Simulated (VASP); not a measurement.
# HoMoN2 (P-3m1) in VASP: relaxation of cell and atoms with PBE

Aim: the relaxation of cell and atoms of HoMoN2 with PBE.

All numbers are computed with VASP 6.6.1; they aren't measurements. Logs are shortened: lines on timing, memory, paths and dates and some standing lists are left out, and cuts for length are marked.

## 1. The cell of the first run

The structure is trigonal, space group P-3m1 (No. 164). The conventional cell has a = 3.814 Å, b = 3.814 Å, c = 4.670 Å, α = 90.00°, β = 90.00°, γ = 120.00°. Ho (site symmetry -3m) has 2 Mo at 2.33 Å and 6 N at 2.61 Å within 3.1 Å. Within 3.1 Å of Mo (site symmetry -3m) lie 2 Ho at 2.33 Å and 6 N at 2.39 Å. N (site symmetry 3m) has 3 Mo at 2.39 Å and 3 Ho at 2.61 Å and 3 N at 2.89 Å within 3.2 Å.

The cell was generated, and may not be a known phase.

## 2. Relaxation of cell and atoms, PBE, collinear spin

INCAR reads:

```
ALGO     = Normal         # electronic algorithm
EDIFF    = 1E-7           # SCF threshold, eV
EDIFFG   = -0.08          # ionic threshold
ENCUT    = 600            # plane-wave cutoff, eV
GGA      = PE             # functional
GGA_COMPAT= F            
IBRION   = 2              # ionic algorithm
ISIF     = 3              # what is computed and relaxed
ISMEAR   = 0              # smearing method
ISPIN    = 2              # spin polarisation
LASPH    = T              # aspherical terms in the spheres
LCHARG   = F              # write CHGCAR
LMAXMIX  = 6              # l up to which the mixer works
LORBIT   = 11             # projections on sites
LREAL    = F              # projectors in reciprocal space
LWAVE    = F              # write WAVECAR
MAGMOM   = 0 1 0 0        # initial moments
NELM     = 200            # most SCF steps
NELMIN   = 4            
NSW      = 36             # ionic steps
PREC     = Accurate       # precision mode
SIGMA    = 0.15           # smearing width, eV
```

KPOINTS reads:

```
k-points
0
Gamma
  4 4 3
```

POSCAR reads:

```
HoMoN2
1.0
    3.8138900500      0.0000000000      0.0000000000
   -1.9069450200      3.3029256700      0.0000000000
    0.0000000000      0.0000000000      4.6697077300
Ho Mo N
1 1 2
Direct
    0.0000000000      0.0000000000      0.0000000000
    0.0000000000      0.0000000000      0.5000000000
    0.3333333300      0.6666666700      0.2996529900
    0.6666666700      0.3333333300      0.7003470100
```

Potentials or basis: VASP PAW PBE potentials, release 64 (Ho_3, Mo_sv, N), 4f in core.

On the command line:

```bash
cat potpaw_PBE.64/Ho_3/POTCAR potpaw_PBE.64/Mo_sv/POTCAR potpaw_PBE.64/N/POTCAR > POTCAR
mpirun -np 1 vasp_std > vasp.out
```

OUTCAR:

```text
EDIFF = 1E-7
   EDIFFG = -0.08
   ENCUT = 600
   GGA = PE
   IBRION = 2
   ISIF = 3
   ISMEAR = 0
   ISPIN = 2
   LASPH = T
   LORBIT = 11
   LREAL = F
   NELM = 200
   NELMIN = 4
   NSW = 36
   PREC = Accurate

 ion  position               nearest neighbor table
   1  0.000  0.000  0.000-   2 2.33   2 2.33   4 2.61   3 2.61   3 2.61   4 2.61   4 2.61   3 2.61

   2  0.000  0.000  0.500-   1 2.33   1 2.33   4 2.39   3 2.39   3 2.39   4 2.39   4 2.39   3 2.39

   3  0.333  0.667  0.300-   2 2.39   2 2.39   2 2.39   1 2.61   1 2.61   1 2.61
   4  0.667  0.333  0.700-   2 2.39   2 2.39   2 2.39   1 2.61   1 2.61   1 2.61

  LATTYP: Found a hexagonal cell.
 ALAT       =     3.8138900500
 C/A-ratio  =     1.2243949534

  Lattice vectors:

 A1 = (   3.8138900500,   0.0000000000,   0.0000000000)
 A2 = (  -1.9069450200,   3.3029256700,   0.0000000000)
 A3 = (   0.0000000000,   0.0000000000,   4.6697077300)

Analysis of symmetry for initial positions (statically):
=====================================================================
 Subroutine PRICEL returns:
 Original cell was already a primitive cell.

 Routine SETGRP: Setting up the symmetry group for a
 hexagonal supercell.

 Subroutine GETGRP returns: Found 12 space group operations
 (whereof 12 operations were pure point group operations)
 out of a pool of 24 trial point group operations.

The static configuration has the point symmetry D_3d.

Analysis of symmetry for dynamics (positions and initial velocities):
=====================================================================
 Subroutine PRICEL returns:
 Original cell was already a primitive cell.

 Routine SETGRP: Setting up the symmetry group for a
 hexagonal supercell.

 Subroutine GETGRP returns: Found 12 space group operations
 (whereof 12 operations were pure point group operations)
 out of a pool of 24 trial point group operations.

The dynamic configuration has the point symmetry D_3d.

Analysis of structural, dynamic, and magnetic symmetry:
=====================================================================
 Subroutine PRICEL returns:
 Original cell was already a primitive cell.

 Routine SETGRP: Setting up the symmetry group for a
 hexagonal supercell.

 Subroutine GETGRP returns: Found 12 space group operations
 (whereof 12 operations were pure point group operations)
 out of a pool of 24 trial point group operations.

The overall configuration has the point symmetry D_3d.

 Subroutine INISYM returns: Found 12 space group operations
 (whereof 12 operations are pure point group operations),
 and found     1 'primitive' translations

----------------------------------------------------------------------------------------

                                     Primitive cell

  volume of cell :      58.8243

  direct lattice vectors                    reciprocal lattice vectors
     3.813890050  0.000000000  0.000000000     0.262199483  0.151380942  0.000000000
    -1.906945020  3.302925670  0.000000000     0.000000000  0.302761884  0.000000000
     0.000000000  0.000000000  4.669707730     0.000000000  0.000000000  0.214146165

  length of vectors
     3.813890050  3.813890047  4.669707730     0.302761884  0.302761884  0.214146165

  position of ions in fractional coordinates (direct lattice)
     0.000000000  0.000000000  0.000000000
     0.000000000  0.000000000  0.500000000
     0.333333330  0.666666670  0.299652990
     0.666666670  0.333333330  0.700347010

  ion indices of the primitive-cell ions
   primitive index   ion index
                 1           1
                 2           2
                 3           3
                 4           4

----------------------------------------------------------------------------------------

 KPOINTS: k-points

Automatic generation of k-mesh.
 Grid dimensions read from file:
 generate k-points for:    4    4    3

 Generating k-lattice:

  Cartesian coordinates                     Fractional coordinates (reciprocal lattice)
     0.065549871  0.037845235  0.000000000     0.250000000  0.000000000  0.000000000
     0.000000000  0.075690471  0.000000000     0.000000000  0.250000000  0.000000000
     0.000000000  0.000000000  0.071382055     0.000000000  0.000000000  0.333333333

  Length of vectors
     0.075690471  0.075690471  0.071382055

  Shift w.r.t. Gamma in fractional coordinates (k-lattice)
     0.000000000  0.000000000  0.000000000

 Subroutine IBZKPT returns following result:
 ===========================================

 Found      9 irreducible k-points:

 Following reciprocal coordinates:
            Coordinates               Weight
  0.000000  0.000000  0.000000      1.000000
  0.250000  0.000000  0.000000      6.000000
  0.500000  0.000000  0.000000      3.000000
  0.250000  0.250000  0.000000      6.000000
  0.000000  0.000000  0.333333      2.000000
  0.250000  0.000000  0.333333      6.000000
  0.000000  0.250000  0.333333      6.000000
  0.500000  0.000000  0.333333      6.000000
  0.250000  0.250000  0.333333     12.000000
   k-points           NKPTS =      9   k-points in BZ     NKDIM =      9   number of bands    NBANDS=     21
   number of dos      NEDOS =    301   number of ions     NIONS =      4
   total plane-waves  NPLWV =  36000
   dimension x,y,z NGX =    30 NGY =   30 NGZ =   40
   dimension x,y,z NGXF=    60 NGYF=   60 NGZF=   80
   ions per type =               1   1   2
   NGX,Y,Z   is equivalent  to a cutoff of  13.08, 13.08, 14.24 a.u.
   NGXF,Y,Z  is equivalent  to a cutoff of  26.15, 26.15, 28.48 a.u.
 SYSTEM =  unknown system
   PREC   = accura    normal or accurate (medium, high low for compatibility)
   ISTART =      0    job   : 0-new  1-cont  2-samecut
   ICHARG =      2    charge: 1-file 2-atom 10-const
   ISPIN  =      2    spin polarized calculation?
   LNONCOLLINEAR =      F non collinear calculations
   LSORBIT =      F    spin-orbit coupling
   LASPH  =      T    aspherical Exc in radial PAW
   ENCUT  =  600.0 eV  44.10 Ry    6.64 a.u.   7.62  7.62  9.33*2*pi/ulx,y,z
   NELM   =    200;   NELMIN=  4; NELMDL= -5     # of ELM steps
   EDIFF  = 0.1E-06   stopping-criterion for ELM
   LREAL  =      F    real-space projection
   EDIFFG = -.8E-01   stopping-criterion for IOM
   NSW    =     36    number of steps for IOM
   IBRION =      2    ionic relax: 0-MD 1-quasi-New 2-CG
   NFREE  =      1    steps in history (QN), initial steepest desc. (CG)
   ISIF   =      3    stress and relaxation
   ISYM   =      2    0-nonsym 1-usesym 2-fastsym
   POTIM  = 0.5000    time-step for ionic-motion
   TEBEG  =    0.0;   TEEND  =   0.0 temperature during run
   PSTRESS=    0.0 pullay stress
   NELECT =      33.0000    total number of electrons
   NUPDOWN=      -1.0000    fix difference up-down
   EMIN   =  10.00;   EMAX   =-10.00  energy-range for DOS
   EFERMI =   0.00;   METHOD = LEGACY
   ISMEAR =     0;   SIGMA  =   0.15  broadening in eV -4-tet -1-fermi 0-gaus
   EFERMI_NEDOS =   21; number of points for ismear=-14 and -15
   IALGO  =     38    algorithm
   IMIX   =      4    mixing-type and parameters
     AMIX     =   0.40;   BMIX     =  1.00
     AMIX_MAG =   1.60;   BMIX_MAG =  1.00
  volume/ion in A,a.u.               =      14.71        99.24
  Fermi-wavevector in a.u.,A,eV,Ry     =   1.350187  2.551483 24.803488  1.823005
  Thomas-Fermi vector in A             =   2.477712
   LORBIT       =     11    0 simple, 1 ext, 2 COOP (PROOUT), +10 PAW based schemes
   GGA     = PE    functional components
   LHFCALC =     F    Hartree Fock is set to
   AEXX    =    0.0000 exact exchange contribution
   IVDW    =     0    specifies the selected vdW correction
   LEPSILON=     F    determine dielectric tensor
   LRPA    =     F    only Hartree local field effects (RPA)
 conjugate gradient relaxation of ions
 spin polarized calculation
 Gauss-broadening in eV      SIGMA  =   0.15
  energy-cutoff  :      600.00
  volume of cell :       58.82
 maximum number of plane-waves:      1993
   NGX = 15   NGY = 15   NGZ = 19

--------------------------------------- Ionic step        1  -------------------------------------------

 number of electron      32.9999998 magnetization       1.9461377

 Free energy of the ion-electron system (eV)
  ---------------------------------------------------
  ext. energy  EPLUGINS =         0.00000000
  ---------------------------------------------------
  free energy    TOTEN  =       -29.39185164 eV

  energy without entropy =      -29.37185977  energy(sigma->0) =      -29.38185571

------------------------ aborting loop because EDIFF is reached ----------------------------------------

  FORCE on cell =-STRESS in cart. coord.  units (eV):
  Direction    XX          YY          ZZ          XY          YZ          ZX
  --------------------------------------------------------------------------------------
  -------------------------------------------------------------------------------------
  Total      -14.8739389    -14.8739389     25.3867547     -0.0000000     -0.0000000      0.0000000
  in kB     -405.1164756   -405.1164755    691.4505097     -0.0000006     -0.0000000      0.0000000
  external PRESSURE =     -39.5941471 kB  Pullay stress =       0.0000000 kB
[... 305 lines left out ...]
--------------------------------------- Ionic step        9  -------------------------------------------

 number of electron      32.9999997 magnetization       0.0000001

 number of electron      32.9999997 magnetization      -0.0000003

 Free energy of the ion-electron system (eV)
  ---------------------------------------------------
  ext. energy  EPLUGINS =         0.00000000
  ---------------------------------------------------
  free energy    TOTEN  =       -34.81232210 eV

  energy without entropy =      -34.79260046  energy(sigma->0) =      -34.80246128

 E-fermi :   8.5805     XC(G=0): -12.5886

 val. band max:        8.3678824670   @ k =   0.5000   0.0000   0.3333
 cond. band min:       8.6049297571   @ k =   0.2500   0.0000   0.0000
 fundamental gap:      0.2370472901
 Fermi energy:         8.5804968388

 spin component 1

 k-point     1 :       0.0000    0.0000    0.0000
  band No.  band energies     occupation
      1     -53.4728      1.00000
      2     -27.4296      1.00000
      3     -27.4183      1.00000
      4     -27.4183      1.00000
      5     -15.1587      1.00000
      6     -14.1884      1.00000
[... 189 lines left out ...]
      4     -27.3170      1.00000
      5     -15.6449      1.00000
      6     -14.9624      1.00000
[... 13 lines left out ...]
     20      11.6378      0.00000
     21      12.2931      0.00000
 Fermi energy:         8.5804968388

 spin component 2

 k-point     1 :       0.0000    0.0000    0.0000
  band No.  band energies     occupation
      1     -53.4728      1.00000
      2     -27.4296      1.00000
      3     -27.4183      1.00000
      4     -27.4183      1.00000
      5     -15.1587      1.00000
      6     -14.1884      1.00000
[... 236 lines left out ...]
  FREE ENERGIE OF THE ION-ELECTRON SYSTEM (eV)
  ---------------------------------------------------
  free  energy   TOTEN  =       -34.8123221027 eV

  energy  without entropy=      -34.7926004587  energy(sigma->0) =      -34.80246128

 reached required accuracy - stopping structural energy minimisation

 total charge

# of ion       s       p       d       tot
------------------------------------------
    1        0.417   6.912   1.716   9.044
    2        2.289   6.222   3.805  12.315
    3        1.245   2.409   0.000   3.654
    4        1.245   2.409   0.000   3.654
--------------------------------------------------
tot          5.196  17.951   5.520  28.668

 magnetization (x)

# of ion       s       p       d       tot
------------------------------------------
    1       -0.000  -0.000  -0.000  -0.000
    2        0.000   0.000  -0.000  -0.000
    3       -0.000  -0.000   0.000  -0.000
    4       -0.000  -0.000   0.000  -0.000
--------------------------------------------------
tot         -0.000  -0.000  -0.000  -0.000
```

Wall time 4.2 min (1 thread of AMD EPYC 7R13 (Zen 3), shared host); peak memory 0.21 GiB.

What came out:

- Free energy: -34.8123 eV
- Relaxed volume: 12.04 Å³/atom
- Relaxed cell: a = 3.089 Å, b = 3.089 Å, c = 5.826 Å, α = 90.00°, β = 90.00°, γ = 120.00°
- Space group after relaxing (to 0.1 Å): P-3m1 (No. 164)
- Energy gained by relaxing: 1355.1 meV/atom
- Ionic steps: 9
- Pressure after relaxing: 0.4 GPa
- Largest force after relaxing: 0.006 eV/Å
- Net moment: 0.00 μB per cell
- Valence electrons inside the program's atomic spheres: Ho 9.04; Mo 12.31; N 3.65

Forces in eV/Å, atoms in the order of the input:
```
Ho   0.000  0.000  0.000
Mo   0.000  0.000  0.000
N    0.000  0.000 -0.006
N    0.000  0.000  0.006
```

The path:
```tsv
step	energy change (eV)	largest force (eV/Å)	pressure (GPa)	volume (Å³)
1	0.0000	0.5469	-3.96	58.82
2	-5.1885	0.2926	-13.92	51.74
3	-5.1408	0.4814	-15.71	52.88
4	-5.1709	0.4150	-15.31	52.57
5	-4.9831	1.0597	30.13	43.55
6	-5.3865	0.6773	-0.14	48.50
7	-5.3867	0.6843	0.34	48.40
8	-5.4155	0.2603	0.28	48.25
9	-5.4205	0.0056	0.41	48.16
```

Final structure:
```
Ho Mo N
1.0
     3.08946    0.00000    0.00000
    -1.54473    2.67555    0.00000
     0.00000    0.00000    5.82650
Ho Mo N
1 1 2
Direct
  0.00000 0.00000 0.00000
  0.00000 0.00000 0.50000
  0.33333 0.66667 0.28465
  0.66667 0.33333 0.71535
```

Caveat: the k points lie up to 0.59 Å⁻¹ apart in the final cell; the magnetic or orbital state may not be the lowest; the volume moved by over 15 % at a fixed basis, so the end points are rough; the moments typed at the start vanished in this run; spin-orbit coupling is left out, which moves the levels of the heavy elements; the 4f electrons are frozen in the core, so they carry no moment and show no levels. With open d or f shells a metallic result of PBE can be an artefact of self-interaction; +U or a hybrid may open a gap.
